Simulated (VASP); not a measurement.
# Co (P6_3/mmc) in VASP: further runs

Co is run at these levels: PBE; tasks: single point, relaxation of cell and atoms.

All numbers are computed with VASP 6.6.1; they aren't measurements. Logs are shortened: lines on timing, memory, paths and dates and some standing lists are left out, and cuts for length are marked.

### Step 1. The cell of the first run

It takes space group P6_3/mmc (No. 194, hexagonal). The conventional cell has a = 2.429 Å, b = 2.429 Å, c = 8.391 Å, α = 90.00°, β = 90.00°, γ = 120.00°. Within 3.0 Å of Co (site symmetry 3m) lie 10 Co at 2.24 to 2.43 Å.

### Step 2. Single point, PBE

Contents of INCAR:

```
ALGO = Fast ; EDIFF = 1E-6
ENCUT = 520 ; GGA = PE
ISIF = 2 ; ISMEAR = 0
LASPH = T ; LCHARG = F
LREAL = F ; LWAVE = F
NBANDS = 26 ; NELM = 80
PREC = Accurate ; SIGMA = 0.1
```

Contents of KPOINTS:

```
k-points
0
Gamma
  21 21 6
```

Contents of POSCAR:

```
Co
1.0
    2.4291306936      0.0000000000      0.0000000000
   -1.2145653468      2.1036888897      0.0000000000
    0.0000000000      0.0000000000      8.3913590659
Co
4
Direct
    0.3333333333      0.6666666667      0.1166372050
    0.6666666667      0.3333333333      0.6166372050
    0.3333333333      0.6666666667      0.3833627950
    0.6666666667      0.3333333333      0.8833627950
```

Potentials or basis: VASP PAW PBE potentials, release 64 (Co).

Run with:

```bash
$ cat potpaw_PBE.64/Co/POTCAR > POTCAR
$ mpirun -np 1 vasp_std > vasp.out
```

OUTCAR:

```text
EDIFF = 1E-6
   ENCUT = 520
   GGA = PE
   ISIF = 2
   ISMEAR = 0
   LASPH = T
   LREAL = F
   NELM = 80
   PREC = Accurate

 ion  position               nearest neighbor table
   1  0.333  0.667  0.117-   3 2.24   4 2.41   4 2.41   4 2.41
   2  0.667  0.333  0.617-   4 2.24   3 2.41   3 2.41   3 2.41
   3  0.333  0.667  0.383-   1 2.24   2 2.41   2 2.41   2 2.41
   4  0.667  0.333  0.883-   2 2.24   1 2.41   1 2.41   1 2.41

  LATTYP: Found a hexagonal cell.
 ALAT       =     2.4291306936
 C/A-ratio  =     3.4544699830

  Lattice vectors:

 A1 = (   2.4291306936,   0.0000000000,   0.0000000000)
 A2 = (  -1.2145653468,   2.1036888897,   0.0000000000)
 A3 = (   0.0000000000,   0.0000000000,   8.3913590659)

Analysis of symmetry for initial positions (statically):
=====================================================================
 Subroutine PRICEL returns:
 Original cell was already a primitive cell.

 Routine SETGRP: Setting up the symmetry group for a
 hexagonal supercell.

 Subroutine GETGRP returns: Found 24 space group operations
 (whereof 12 operations were pure point group operations)
 out of a pool of 24 trial point group operations.

The static configuration has the point symmetry D_3d.
 The point group associated with its full space group is D_6h.

Analysis of symmetry for dynamics (positions and initial velocities):
=====================================================================
 Subroutine PRICEL returns:
 Original cell was already a primitive cell.

 Routine SETGRP: Setting up the symmetry group for a
 hexagonal supercell.

 Subroutine GETGRP returns: Found 24 space group operations
 (whereof 12 operations were pure point group operations)
 out of a pool of 24 trial point group operations.

The dynamic configuration has the point symmetry D_3d.
 The point group associated with its full space group is D_6h.

 Subroutine INISYM returns: Found 24 space group operations
 (whereof 12 operations are pure point group operations),
 and found     1 'primitive' translations

----------------------------------------------------------------------------------------

                                     Primitive cell

  volume of cell :      42.8810

  direct lattice vectors                    reciprocal lattice vectors
     2.429130694  0.000000000  0.000000000     0.411669904  0.237677730  0.000000000
    -1.214565347  2.103688890  0.000000000     0.000000000  0.475355460  0.000000000
     0.000000000  0.000000000  8.391359066     0.000000000  0.000000000  0.119170207

  length of vectors
     2.429130694  2.429130694  8.391359066     0.475355460  0.475355460  0.119170207

  position of ions in fractional coordinates (direct lattice)
     0.333333333  0.666666667  0.116637205
     0.666666667  0.333333333  0.616637205
     0.333333333  0.666666667  0.383362795
     0.666666667  0.333333333  0.883362795

  ion indices of the primitive-cell ions
   primitive index   ion index
                 1           1
                 2           2
                 3           3
                 4           4

----------------------------------------------------------------------------------------

 KPOINTS: k-points

Automatic generation of k-mesh.
 Grid dimensions read from file:
 generate k-points for:   21   21    6

 Generating k-lattice:

  Cartesian coordinates                     Fractional coordinates (reciprocal lattice)
     0.019603329  0.011317987  0.000000000     0.047619048  0.000000000  0.000000000
     0.000000000  0.022635974  0.000000000     0.000000000  0.047619048  0.000000000
     0.000000000  0.000000000  0.019861701     0.000000000  0.000000000  0.166666667

  Length of vectors
     0.022635974  0.022635974  0.019861701

  Shift w.r.t. Gamma in fractional coordinates (k-lattice)
     0.000000000  0.000000000  0.000000000

 Subroutine IBZKPT returns following result:
 ===========================================

 Found    192 irreducible k-points:

 Following reciprocal coordinates:
            Coordinates               Weight
  0.000000  0.000000  0.000000      1.000000
  0.047619 -0.000000  0.000000      6.000000
  0.095238 -0.000000  0.000000      6.000000
  0.142857  0.000000  0.000000      6.000000
  0.190476 -0.000000  0.000000      6.000000
  0.238095  0.000000  0.000000      6.000000
[... 16 lines left out ...]
  0.142857  0.095238  0.000000     12.000000
  0.190476  0.095238  0.000000     12.000000
 [... further k-points ...]
   k-points           NKPTS =    192   k-points in BZ     NKDIM =    192   number of bands    NBANDS=     26
   number of dos      NEDOS =    301   number of ions     NIONS =      4
   total plane-waves  NPLWV =  20736
   dimension x,y,z NGX =    18 NGY =   18 NGZ =   64
   dimension x,y,z NGXF=    36 NGYF=   36 NGZF=  128
   ions per type =               4
   NGX,Y,Z   is equivalent  to a cutoff of  12.32, 12.32, 12.68 a.u.
   NGXF,Y,Z  is equivalent  to a cutoff of  24.64, 24.64, 25.36 a.u.
 SYSTEM =  unknown system
   PREC   = accura    normal or accurate (medium, high low for compatibility)
   ISTART =      0    job   : 0-new  1-cont  2-samecut
   ICHARG =      2    charge: 1-file 2-atom 10-const
   ISPIN  =      1    spin polarized calculation?
   LNONCOLLINEAR =      F non collinear calculations
   LSORBIT =      F    spin-orbit coupling
   LASPH  =      T    aspherical Exc in radial PAW
   ENCUT  =  520.0 eV  38.22 Ry    6.18 a.u.   4.52  4.52 15.60*2*pi/ulx,y,z
   NELM   =     80;   NELMIN=  2; NELMDL= -5     # of ELM steps
   EDIFF  = 0.1E-05   stopping-criterion for ELM
   LREAL  =      F    real-space projection
   EDIFFG = 0.1E-04   stopping-criterion for IOM
   NSW    =      0    number of steps for IOM
   IBRION =     -1    ionic relax: 0-MD 1-quasi-New 2-CG
   NFREE  =      0    steps in history (QN), initial steepest desc. (CG)
   ISIF   =      2    stress and relaxation
   ISYM   =      2    0-nonsym 1-usesym 2-fastsym
   POTIM  = 0.5000    time-step for ionic-motion
   TEBEG  =    0.0;   TEEND  =   0.0 temperature during run
   PSTRESS=    0.0 pullay stress
   NELECT =      36.0000    total number of electrons
   NUPDOWN=      -1.0000    fix difference up-down
   EMIN   =  10.00;   EMAX   =-10.00  energy-range for DOS
   EFERMI =   0.00;   METHOD = LEGACY
   ISMEAR =     0;   SIGMA  =   0.10  broadening in eV -4-tet -1-fermi 0-gaus
   EFERMI_NEDOS =   21; number of points for ismear=-14 and -15
   IALGO  =     68    algorithm
   IMIX   =      4    mixing-type and parameters
     AMIX     =   0.40;   BMIX     =  1.00
     AMIX_MAG =   1.60;   BMIX_MAG =  1.00
  volume/ion in A,a.u.               =      10.72        72.34
  Fermi-wavevector in a.u.,A,eV,Ry     =   1.544380  2.918455 32.451375  2.385109
  Thomas-Fermi vector in A             =   2.649909
   LORBIT       =      0    0 simple, 1 ext, 2 COOP (PROOUT), +10 PAW based schemes
   GGA     = PE    functional components
   LHFCALC =     F    Hartree Fock is set to
   AEXX    =    0.0000 exact exchange contribution
   IVDW    =     0    specifies the selected vdW correction
   LEPSILON=     F    determine dielectric tensor
   LRPA    =     F    only Hartree local field effects (RPA)
 non-spin polarized calculation
 RMM-DIIS sequential band-by-band and
 Gauss-broadening in eV      SIGMA  =   0.10
  energy-cutoff  :      520.00
  volume of cell :       42.88
 maximum number of plane-waves:      1189
 NGX is ok and might be reduce to    18

 number of electron      35.9999974 magnetization

 Free energy of the ion-electron system (eV)
  ---------------------------------------------------
  ext. energy  EPLUGINS =         0.00000000
  ---------------------------------------------------
  free energy    TOTEN  =       -26.61039146 eV

  energy without entropy =      -26.57415093  energy(sigma->0) =      -26.59227120

 E-fermi :  10.2704     XC(G=0): -13.4527

 val. band max:       10.2638887248   @ k =   0.2857   0.2857   0.1667
 cond. band min:      10.2705081309   @ k =   0.3810   0.0952   0.0000
 fundamental gap:      0.0066194061
 Fermi energy:        10.2704200606

 k-point     1 :       0.0000    0.0000    0.0000
  band No.  band energies     occupation
      1       1.4673      2.00000
      2       3.3220      2.00000
      3       3.8373      2.00000
      4       5.8767      2.00000
      5       6.9284      2.00000
      6       7.4306      2.00000
[... 18 lines left out ...]
     25      16.4727      0.00000
     26      23.1153      0.00000

 k-point     2 :       0.0476   -0.0000    0.0000
  band No.  band energies     occupation
      1       1.5517      2.00000
      2       3.3970      2.00000
      3       3.9103      2.00000
      4       5.9423      2.00000
      5       6.9220      2.00000
      6       7.4488      2.00000
[... 18 lines left out ...]
     25      16.4873      0.00000
     26      23.2011      0.00000

 k-point     3 :       0.0952   -0.0000    0.0000
  band No.  band energies     occupation
      1       1.8020      2.00000
      2       3.6165      2.00000
      3       4.1232      2.00000
      4       6.1307      2.00000
      5       6.9036      2.00000
      6       7.4974      2.00000
[... 18 lines left out ...]
     25      16.5315      0.00000
     26      23.4541      0.00000

 k-point     4 :       0.1429    0.0000    0.0000
  band No.  band energies     occupation
      1       2.2088      2.00000
      2       3.9633      2.00000
      3       4.4557      2.00000
      4       6.4135      2.00000
      5       6.8750      2.00000
      6       7.5533      2.00000
[... 18 lines left out ...]
     25      16.6074      0.00000
     26      23.8606      0.00000
[... 496 lines left out ...]
      1       2.4480      2.00000
      2       4.1621      2.00000
      3       4.6457      2.00000
      4       6.5764      2.00000
      5       6.8658      2.00000
      6       7.5572      2.00000
[... 18 lines left out ...]
     25      16.6589      0.00000
     26      24.0995      0.00000

 k-point    23 :       0.1429    0.0952    0.0000
  band No.  band energies     occupation
      1       2.9850      2.00000
      2       4.5876      2.00000
      3       5.0398      2.00000
      4       6.8450      2.00000
      5       6.8848      2.00000
      6       7.2992      2.00000
[... 18 lines left out ...]
     25      16.7834      0.00000
     26      24.6222      0.00000

 k-point    24 :       0.1905    0.0952    0.0000
  band No.  band energies     occupation
      1       3.6291      2.00000
      2       5.0549      2.00000
      3       5.4378      2.00000
      4       6.8178      2.00000
      5       6.9983      2.00000
      6       7.1234      2.00000
[... 18 lines left out ...]
     25      16.9580      0.00000
     26      24.5723      0.00000

 [... further k-points ...]
[... 5 lines left out ...]
  --------------------------------------------------------------------------------------
  -------------------------------------------------------------------------------------
  Total       -0.2190977     -0.2190977     -0.3095634     -0.0000000     -0.0000000      0.0000000
  in kB       -8.1862240     -8.1862240    -11.5663265     -0.0000000     -0.0000000      0.0000000
  external PRESSURE =      -9.3129249 kB  Pullay stress =       0.0000000 kB

 VOLUME and BASIS-vectors are now :
 -----------------------------------------------------------------------------
  energy-cutoff  :      520.00
  volume of cell :       42.88
      direct lattice vectors                 reciprocal lattice vectors
     2.429130694  0.000000000  0.000000000     0.411669904  0.237677730  0.000000000
    -1.214565347  2.103688890  0.000000000     0.000000000  0.475355460  0.000000000
     0.000000000  0.000000000  8.391359066     0.000000000  0.000000000  0.119170207

 POSITION                                       TOTAL-FORCE (eV/Angst)
 -----------------------------------------------------------------------------------
     -0.00000      1.40246      0.97874         0.000000      0.000000      0.009277
      1.21457      0.70123      5.17442         0.000000      0.000000      0.009277
     -0.00000      1.40246      3.21693        -0.000000     -0.000000     -0.009277
      1.21457      0.70123      7.41261        -0.000000     -0.000000     -0.009277
 -----------------------------------------------------------------------------------
    total drift:                               -0.000000     -0.000000     -0.000000

  FREE ENERGIE OF THE ION-ELECTRON SYSTEM (eV)
  ---------------------------------------------------
  free  energy   TOTEN  =       -26.6103914593 eV

  energy  without entropy=      -26.5741509323  energy(sigma->0) =      -26.59227120
```

Wall time 4 min (1 thread of Intel Xeon Platinum 8375C at 2.90GHz (Ice Lake), shared host); peak memory 0.27 GiB.

What came out:

```
Free energy            : -26.6104 eV
Pressure               : -0.9 GPa
Largest force          : 0.009 eV/Å
Band gap on the k mesh : zero (bands 18 and 19 overlap by 1.18 eV)
```

Forces on the atoms (eV/Å):
```
Co   0.000  0.000  0.009
Co   0.000  0.000  0.009
Co   0.000  0.000 -0.009
Co   0.000  0.000 -0.009
```

Caveat: the run has no spin polarisation. Spin polarisation is off, so any magnetic state and its effect on volume and gap are missing.

### Step 3. Relaxation of cell and atoms, PBE

Contents of INCAR:

```
PREC = Accurate ; ENCUT = 600
EDIFF = 1E-6 ; ISMEAR = 0
SIGMA = 0.1 ; LREAL = F
LASPH = T ; NELM = 100
ALGO = Fast ; ISIF = 3
LWAVE = F ; LCHARG = F
GGA = PE ; IBRION = 2
NSW = 100 ; EDIFFG = -0.01
```

Contents of KPOINTS:

```
regular mesh
0
Gamma
  21 21 6
```

Contents of POSCAR:

```
Co
1.0
    2.4308976727      0.0000000000      0.0000000000
   -1.2154488364      2.1052191386      0.0000000000
    0.0000000000      0.0000000000      8.3860746888
Co
4
Direct
    0.3333333333      0.6666666667      0.1164308726
    0.6666666667      0.3333333333      0.6164308726
    0.3333333333      0.6666666667      0.3835691274
    0.6666666667      0.3333333333      0.8835691274
```

Potentials or basis: VASP PAW PBE potentials, release 64 (Co).

Run with:

```bash
$ cat potpaw_PBE.64/Co/POTCAR > POTCAR
$ mpirun -np 1 vasp_std > vasp.out
```

Run time: 15 min. Hardware: 1 thread of Intel Xeon Platinum 8375C at 2.90GHz (Ice Lake), shared host; peak memory 0.3 GiB.

The run converged. Its results:

```yaml
Free_energy: -26.6099 eV
Relaxed_volume: 10.67 Å³/atom
Relaxed_cell: a = 2.426 Å, b = 2.426 Å, c = 8.374 Å, α = 90.00°, β = 90.00°, γ = 120.00°
Space_group_after_relaxing_to_0.1_Å: P6_3/mmc (No. 194)
Energy_gained_by_relaxing: 0.2 meV/atom
Ionic_steps: 9
Pressure_after_relaxing: 0.1 GPa
```

The path:
```tsv
step	energy change (eV)	largest force (eV/Å)	pressure (GPa)	volume (Å³)
1	0.0000	0.0377	-1.02	42.92
2	-0.0002	0.0230	1.50	42.49
3	-0.0008	0.0312	0.38	42.68
4	-0.0008	0.0326	0.03	42.73
5	-0.0008	0.0312	0.03	42.72
6	-0.0008	0.0298	-0.07	42.70
7	-0.0008	0.0298	0.21	42.69
8	-0.0008	0.0308	0.07	42.69
9	-0.0009	0.0011	0.10	42.70
```

Final structure:
```yaml
crystal:
  lattice:
    - [2.42645, 0.00000, 0.00000]
    - [-1.21323, 2.10137, 0.00000]
    - [0.00000, 0.00000, 8.37384]
  atoms:
    - { symbol: Co, position: [0.33333, 0.66667, 0.11672] }
    - { symbol: Co, position: [0.66667, 0.33333, 0.61672] }
    - { symbol: Co, position: [0.33333, 0.66667, 0.38328] }
    - { symbol: Co, position: [0.66667, 0.33333, 0.88328] }
```

Levels at points of the mesh, in eV from the Fermi level:
| k point | band 14 | band 15 | band 16 | band 17 | band 18 | band 19 | band 20 | band 21 | band 22 |
| --- | --- | --- | --- | --- | --- | --- | --- | --- | --- |
| (0.00, 0.00, 0.00) | -1.49 | -1.49 | -0.83 | -0.83 | -0.49 | -0.30 | -0.30 | -0.20 | -0.20 |
| (0.00, 0.00, 0.50) | -1.59 | -1.35 | -1.35 | -0.65 | -0.65 | -0.65 | -0.65 | 0.21 | 0.21 |

Caveat: the highest band is partly filled, so the run has too few bands; the run has no spin polarisation. Spin polarisation is off, so any magnetic state and its effect on volume and gap are missing.

### Step 4. Single point, PBE, collinear spin, ferromagnetic start

This run uses another cell than the first one: it holds 2 atoms, not 4.

Contents of INCAR:

```
SYSTEM = Co
PREC = Accurate
ENCUT = 520
EDIFF = 1E-7
ISMEAR = 0
SIGMA = 0.1
LREAL = .False.
LASPH = .True.
NELM = 150
ALGO = Normal
ISIF = 2
LWAVE = .False.
LCHARG = .True.
ISPIN = 2
MAGMOM = 1.9 1.9
LORBIT = 11
LMAXMIX = 4
GGA = PE
LELF = .True.
LVHAR = .True.
NBANDS = 20
```

Contents of KPOINTS:

```
Automatic mesh
0
Gamma
  27 27 14
  0 0 0
```

Contents of POSCAR:

```
Co
1.0
    2.4933552977      0.0000000000      0.0000000000
   -1.2466776489      2.1593090285      0.0000000000
    0.0000000000      0.0000000000      4.0320974449
Co
2
Direct
    0.3333333333      0.6666666667      0.2500000000
    0.6666666667      0.3333333333      0.7500000000
```

Run with:

```bash
$ cat potpaw_PBE.64/Co/POTCAR > POTCAR
$ mpirun -np 1 vasp_std > vasp.out
```

It took 5.4 min on 1 thread of Intel Xeon Platinum 8488C (Sapphire Rapids), shared host; peak memory 0.44 GiB.

Results (log left out):

```yaml
Free_energy: -14.0757 eV
Pressure: -0.7 GPa
Net_moment: 3.20 μB per cell
Site_moments: Co +1.62 μB
Valence_electrons_inside_the_program's_atomic_spheres: Co 8.27
```

Stress tensor (GPa, compression positive):
```
-0.65  0.00  0.00
 0.00 -0.65  0.00
 0.00  0.00 -0.80
```

Levels at points of the mesh, in eV from the Fermi level:
Spin up:
```tsv
k point	band 9	band 10	band 11	band 12	band 13	band 14
(0.00, 0.00, 0.00)	-1.93	-0.83	-0.83	-0.06	6.36	21.98
(0.00, 0.00, 0.50)	-1.14	-1.14	-1.14	-1.14	15.03	15.03
```
Spin down:
| k point | band 4 | band 5 | band 6 | band 7 | band 8 | band 9 | band 10 | band 11 |
| --- | --- | --- | --- | --- | --- | --- | --- | --- |
| (0.00, 0.00, 0.00) | -0.95 | -0.95 | -0.59 | -0.59 | -0.16 | -0.16 | -0.14 | 1.05 |
| (0.00, 0.00, 0.50) | -1.53 | -1.02 | -1.02 | -1.02 | -1.02 | 0.71 | 0.71 | 0.71 |

### Step 5. The runs side by side

| task | spin | cell | k mesh | cutoff (eV) | gap on the mesh (eV) | pressure (GPa) |
| --- | --- | --- | --- | --- | --- | --- |
| single point | off | a = 2.429, b = 2.429, c = 8.391 Å, angles 90.0, 90.0, 120.0°, 4 atoms, atomic positions A | 21 × 21 × 6 | 520 | none | -0.9 |
| relaxation of cell and atoms | off | relaxed from a = 2.431, b = 2.431, c = 8.386 Å, angles 90.0, 90.0, 120.0°, 4 atoms, atomic positions B | 21 × 21 × 6 | 600 | - | 0.1 |
| single point | collinear, ferromagnetic start | a = 2.493, b = 2.493, c = 4.032 Å, angles 90.0, 90.0, 120.0°, 2 atoms, atomic positions C | 27 × 27 × 14 | 520 | none | -0.7 |

Alike in all rows: level PBE; potentials or basis VASP PAW PBE potentials, release 64 (Co); smearing gaussian 0.1 eV.

Caveats: the highest band is partly filled, so the run has too few bands (at least some runs).

Total energies depend on the potentials used, so only differences within one code and one set of settings carry meaning.
